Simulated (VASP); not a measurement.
Input of a VASP 6.6.1 run:

The input POSCAR:

```
Ni
1.0
    2.4960355362      0.0000000000      0.0000000000
   -1.2480177681      2.1616301831      0.0000000000
    0.0000000000      0.0000000000      4.1526868216
Ni
2
Direct
    0.6666666667      0.3333333333      0.7500000000
    0.3333333333      0.6666666667      0.2500000000
```

Contents of INCAR.step1:

```
SYSTEM = Ni
ALGO = Normal
EDIFF = 1E-5
ENCUT = 520
GGA = PE
ISIF = 2
ISMEAR = -1
ISPIN = 2
KPAR = 4
LASPH = .TRUE.
LMAXMIX = 4
LORBIT = 11
LREAL = .FALSE.
LWAVE = .TRUE.
MAGMOM = 1 1
NBANDS = 21
NELM = 150
PREC = Accurate
SIGMA = 0.05
```

INCAR.step2

```
SYSTEM = Ni
ALGO = Normal
EDIFF = 1E-6
ENCUT = 520
GGA = PE
HFSCREEN = 0.2079
ISIF = 2
ISMEAR = -1
ISPIN = 2
ISTART = 1
KPAR = 4
LASPH = .TRUE.
LCHARG = .TRUE.
LHFCALC = .TRUE.
LMAXMIX = 4
LORBIT = 11
LREAL = .FALSE.
LVHAR = .TRUE.
LWAVE = .FALSE.
MAGMOM = 1 1
NBANDS = 21
NELM = 150
PREC = Accurate
PRECFOCK = Normal
SIGMA = 0.05
```

Contents of KPOINTS:

```
k-points
0
G
  8 8 4
  0 0 0
```

Potentials or basis: VASP PAW PBE potentials, release 64 (Ni).

Launch:

```bash
$ cat potpaw_PBE.64/Ni/POTCAR > POTCAR
$ cp INCAR.step1 INCAR
$ mpirun -np 4 vasp_std > vasp.out
$ cp INCAR.step2 INCAR
$ mpirun -np 4 vasp_std > vasp.out
```

Task: What does it give for the net moment?

Result: 1.61 μB per cell.

Task: Estimate the pressure.

Result: 6.0 GPa.

Task: Predict the site moments.

Result: Ni +0.83 μB.

Stress tensor (GPa, compression positive):
```
9.04 0.00 0.00
0.00 9.04 0.00
0.00 0.00 0.07
```

Caveat: the k points lie up to 0.38 Å⁻¹ apart; the PAW data sets were made with another functional, which shifts forces and pressure a little.

Run time: the HSE06 single point behind this (2 atoms in its input) took 62 min of wall time on 4 MPI ranks of Intel Xeon Platinum 8488C (Sapphire Rapids). The host was shared, so the time is rough.
